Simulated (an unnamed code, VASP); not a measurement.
**One calculation of ScIn4, two programs**

```
CELL_PARAMETERS angstrom
5.62533 0.00000 0.00000
0.00000 5.62533 0.00000
0.00000 0.00000 5.62533
ATOMIC_POSITIONS crystal
Sc 0.00000 0.00000 0.00000
In 0.50000 0.00000 0.00000
In 0.00000 0.50000 0.00000
In 0.00000 0.00000 0.50000
In 0.50000 0.50000 0.50000
```

Alike in both runs: functional PBE; k mesh 4 × 4 × 4; occupations gaussian, width 0.1 eV; no spin polarisation.

The unnamed code relaxed the structure, and its values are those at the end. VASP's run is a single point on that final structure, the one shown.

```csv
,VASP,unnamed code
version,VASP 6.6.1,unnamed code
potentials or method,"VASP PAW PBE potentials, release 64 (Sc_sv, In_d)","scalar-relativistic, plane waves, PAW"
plane-wave cutoff (eV),520,420
valence electrons in the cell,63,63
```

```tsv
	VASP	unnamed code	unnamed code less VASP
gap on the k mesh at the Fermi level (eV)	none	none	-
pressure (GPa)	0.3	0.4	+0.02
```

A gap of «none» marks a metal or a gap that the smearing closes. With one functional, cell and mesh, what is left measures potentials, basis and numerics.

Time and hardware:

- unnamed code: 14 s of wall time on 1 thread of an Intel Xeon Platinum 8488C (Sapphire Rapids), started by `dft run input.yaml --threads 1 --pin off --max-ram 2560MiB --backend cpu --events-out ev --progress --plain --runs-dir out`.

Each time is that of a single run on a host shared with other jobs, which can slow it. The unnamed code's time covers its whole relaxation, of 4 steps. The unnamed code was a development build. These times show the scale of the cost.
